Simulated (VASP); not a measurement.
Wanted: the native input for a VASP 6.6.1 run.

| Quantity | Value |
| --- | --- |
| Task | relaxation of cell and atoms |
| Functional | PBE |
| Potentials or basis | VASP PAW PBE potentials, release 64 (Ba_sv) |
| Cutoff | 600 eV |
| k mesh | 6 × 6 × 4 |
| Occupations | gaussian, width 0.1 eV |
| Spin | no spin polarisation |
| Dipole correction | no |
| Further INCAR settings | ALGO = Normal; EDIFF = 1e-06; IBRION = 2; EDIFFG = -0.04; NSW = 90; ISIF = 3 |

The structure of Ba lies in POSCAR:

```
Ba
1.0
    4.2997768248      0.0000000000      0.0000000000
   -2.1498884124      3.7237159609      0.0000000000
    0.0000000000      0.0000000000      3.8996963534
Ba
1
Direct
    0.0000000000      0.0000000000      0.5000000000
```

The cell was generated, and may not be a known phase.

The input as run:

INCAR

```
ALGO = Normal ; EDIFF = 1E-6
EDIFFG = -0.04 ; ENCUT = 600
GGA = PE ; IBRION = 2
ISIF = 3 ; ISMEAR = 0
LASPH = T ; LCHARG = F
LREAL = F ; LWAVE = F
NELM = 100 ; NSW = 90
PREC = Accurate ; SIGMA = 0.1
```

KPOINTS

```
k-points
0
Gamma
  6 6 4
```

Potentials or basis: VASP PAW PBE potentials, release 64 (Ba_sv).

Command:

```bash
$ cat potpaw_PBE.64/Ba_sv/POTCAR > POTCAR
$ mpirun -np 1 vasp_std > vasp.out
```

Results of the run:

| Property | Result |
| --- | --- |
| Relaxed volume | 63.39 Å³/atom |
| Relaxed cell | a = 4.283 Å, b = 4.283 Å, c = 3.989 Å, α = 90.00°, β = 90.00°, γ = 120.00° |
| Space group after relaxing (to 0.1 Å) | P6/mmm (No. 191) |
| Energy gained by relaxing | 3.8 meV/atom |
| Ionic steps | 3 |
| Pressure after relaxing | 0.1 GPa |
| Band gap on the k mesh | zero (bands 5 and 6 overlap by 0.41 eV) |

Caveat: the k points lie up to 0.39 Å⁻¹ apart in the final cell; spin-orbit coupling is left out, which moves the levels of the heavy elements.

Run time: 28 s on 1 thread of Oxide Virtual Turin-like Processor (shared host), peak memory 0.17 GiB.
